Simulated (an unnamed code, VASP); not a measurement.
**Rb: VASP beside the unnamed code**

```
Rb
1.0
     4.78243    0.00000    0.00000
    -2.39122    4.14171    0.00000
     0.00000    0.00000    7.88599
Rb
2
Direct
  0.33333 0.66667 0.25000
  0.66667 0.33333 0.75000
```

Alike in both runs: task single point; functional LDA; k mesh 9 × 9 × 5; occupations fermi-dirac, width 0.1 eV; no spin polarisation.

```csv
,VASP,unnamed code
version,VASP 6.6.1,unnamed code
potentials or method,"VASP PAW LDA potentials, release 64 (Rb_sv), cutoff 520 eV","plane waves (420 eV) with PAW, scalar-relativistic"
valence electrons in the cell,18,18
```

```csv
,VASP,unnamed code,unnamed code less VASP
pressure (GPa),0.0,0.0,0.00
```

LDA's correlation is that of Perdew and Zunger in VASP and of Perdew and Wang (1992) in the unnamed code.
